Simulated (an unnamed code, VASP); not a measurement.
**Te2Mo in VASP and in the unnamed code**

File POSCAR:

```
Te2Mo
1.0
    3.4189067130      0.0000000000      0.0000000000
   -1.7094533565      3.0842292361      0.0000000000
    0.0000000000      0.0000000000     31.5341825584
Mo Te
1 2
Direct
    0.3352583591      0.6705167181      0.2854045759
    0.6657041538      0.3314083076      0.3429609935
    0.6657041538      0.3314083076      0.2278481583
```

INCAR.step1

```
SYSTEM = Te2Mo
PREC = Accurate ; ENCUT = 520
ISMEAR = 0 ; SIGMA = 0.01
LREAL = .FALSE. ; LASPH = .TRUE.
NELM = 80 ; LDIPOL = .TRUE.
IDIPOL = 3 ; DIPOL = 0.5 0.5 0.285
NBANDS = 20 ; GGA = PE
ALGO = Normal ; EDIFF = 1E-4
LWAVE = .TRUE. ; LCHARG = .FALSE.
```

File INCAR.step2:

```
SYSTEM = Te2Mo
PREC = Accurate ; ENCUT = 520
EDIFF = 1E-6 ; ISMEAR = 0
SIGMA = 0.01 ; LREAL = .FALSE.
LASPH = .TRUE. ; NELM = 80
ALGO = Normal ; ISIF = 2
LWAVE = .FALSE. ; LCHARG = .FALSE.
LDIPOL = .TRUE. ; IDIPOL = 3
DIPOL = 0.5 0.5 0.285 ; METAGGA = R2SCAN
LMIXTAU = .TRUE. ; NBANDS = 20
ISTART = 1
```

KPOINTS

```
regular mesh
0
G
  12 12 1
  0 0 0
```

Input for the unnamed code:

```yaml
crystal:
  lattice:
    - [3.418906713, 0.0, 0.0]
    - [-1.7094533565, 3.0842292361, 0.0]
    - [0.0, 0.0, 31.5341825584]
  atoms:
    - { symbol: Mo, position: [0.3352583591, 0.6705167181, 0.2854045759] }
    - { symbol: Te, position: [0.6657041538, 0.3314083076, 0.3429609935] }
    - { symbol: Te, position: [0.6657041538, 0.3314083076, 0.2278481583] }
  periodic: [true, true, false]
kpoints:
  mp_grid: { grid: [12, 12, 1] }
  band_path:
    path:
      - [0.0, 0.0, 0.0]
      - [0.5, 0.0, 0.0]
      - [0.3333333333, 0.3333333333, 0.0]
      - [0.0, 0.5, 0.0]
      - [0.377604, -0.190104, 0.0]
    npoints: 1
hamiltonian:
  xc: r2scan
scf:
  occupations: { method: fixed }
  n_extra_bands: 4
output:
  forces: true
  stress: true
  eigenvalues: true
```

Change from the starting cell: uniaxial_x strain -4.0%.

Alike in both runs: task single point; functional r2SCAN; k mesh 12 × 12 × 1; no spin polarisation.

```csv
,VASP,unnamed code
version,VASP 6.6.1,unnamed code
potentials or method,"VASP PAW PBE potentials, release 64 (Mo_sv, Te)","plane waves, PAW"
plane-wave cutoff (eV),520,500
occupations,"gaussian, width 0.01 eV",fixed
valence electrons in the cell,26,46
```

|  | VASP | unnamed code | unnamed code less VASP |
| --- | --- | --- | --- |
| gap on the k mesh at the Fermi level (eV) | 1.27 | 1.26 | -0.002 |
| rms of the force components (eV/Å) | 0.013 | 0.000 | -0.0123 |

VASP's potentials were made for PBE, not for r2SCAN. Atom by atom the forces differ by 0.012 eV/Å (rms over components). VASP's potentials hold 26 valence electrons a cell and the unnamed code's 46, so a difference there can come from the potentials and not from the codes.

Spin-orbit coupling is off throughout.

Cost of the runs:

|  | VASP | unnamed code |
| --- | --- | --- |
| wall time | not given | 35 s |
| run on | 1 core | 2 threads |
| processor | virtual AMD Turin | AMD EPYC 7R13 (Zen 3) |
| launch command | `mpirun -np 1 vasp_std > vasp.out` | `dft run input.yaml --threads 2 --pin off --max-ram 18432MiB --backend cpu --events-out ev --progress --plain --runs-dir out` |

Each time is that of a single run on a host shared with other jobs, which can slow it. A time includes anything else that the run computed. The unnamed code was a development build. These times show the scale of the cost.
